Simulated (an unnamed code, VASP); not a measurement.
**Two plane-wave programs on BiS2**

The input INCAR:

```
SYSTEM = BiS2
PREC = Accurate ; ENCUT = 520
EDIFF = 1E-7 ; ISMEAR = 0
SIGMA = 0.1 ; LREAL = .False.
LASPH = .True. ; NELM = 100
ALGO = Normal ; ISIF = 2
LWAVE = .False. ; LCHARG = .False.
GGA = PE ; NBANDS = 36
```

Contents of KPOINTS:

```
regular mesh
0
Gamma
  4 4 4
  0 0 0
```

The input POSCAR:

```
BiS2
1.0
    0.0000000000      3.8840471000      5.5017826000
    3.6614465700      0.0000000000      5.5017826000
    3.6614465700      3.8840471000      0.0000000000
Bi S
2 4
Direct
    0.1566809000      0.1566809000      0.8433191000
    0.8433191000      0.8433191000      0.1566809000
    0.9008994700      0.9008994700      0.5991005300
    0.5991005300      0.5991005300      0.9008994700
    0.0991005300      0.0991005300      0.4008994700
    0.4008994700      0.4008994700      0.0991005300
```

Input for the unnamed code:

```yaml
crystal:
  lattice:
    - [0.0, 3.8840471, 5.5017826]
    - [3.66144657, 0.0, 5.5017826]
    - [3.66144657, 3.8840471, 0.0]
  atoms:
    - { symbol: Bi, position: [0.1566809, 0.1566809, 0.8433191] }
    - { symbol: Bi, position: [0.8433191, 0.8433191, 0.1566809] }
    - { symbol: S, position: [0.90089947, 0.90089947, 0.59910053] }
    - { symbol: S, position: [0.59910053, 0.59910053, 0.90089947] }
    - { symbol: S, position: [0.09910053, 0.09910053, 0.40089947] }
    - { symbol: S, position: [0.40089947, 0.40089947, 0.09910053] }
basis:
  ecutwfc: 420
kpoints:
  mp_grid: { grid: [4, 4, 4] }
hamiltonian:
  xc: pbe
scf:
  occupations: { method: gaussian, width: 0.1 }
  lower_state_search: "off"
output:
  forces: true
  stress: true
  eigenvalues: true
```

Alike in both runs: task single point; functional PBE; k mesh 4 × 4 × 4; occupations gaussian, width 0.1 eV; no spin polarisation.

|  | VASP | unnamed code |
| --- | --- | --- |
| version | VASP 6.6.1 | unnamed code |
| potentials or method | VASP PAW PBE potentials, release 64 (Bi_d, S), cutoff 520 eV | scalar-relativistic, plane waves, PAW |
| valence electrons in the cell | 54 | 54 |

```csv
,VASP,unnamed code,unnamed code less VASP
gap on the k mesh at the Fermi level (eV),none,none,-
pressure (GPa),1.3,1.5,+0.14
"traceless stress, the component that is largest in VASP (GPa)",-5.95,-5.72,+0.224
rms of the force components (eV/Å),0.406,0.371,-0.0353
```

Atom by atom the forces differ by 0.035 eV/Å (rms over components). A gap of «none» marks a metal or a gap that the smearing closes.

Spin-orbit coupling is off throughout.

Cost of the runs:

|  | unnamed code | VASP |
| --- | --- | --- |
| wall time | 6.3 s | not given |
| run on | 1 thread | 1 core |
| processor | Intel Xeon at 2.7 GHz | Intel Xeon Platinum 8488C (Sapphire Rapids) |
| launch command | `dft run input.yaml --threads 1 --pin off --max-ram 2560MiB --backend cpu --events-out ev --progress --plain --runs-dir out` | `mpirun -np 1 vasp_std > vasp.out` |

Each run was timed once on a host shared with other jobs, which can slow it. A run may also have computed things that aren't shown. The unnamed code was a development build. These times show the scale of the cost.
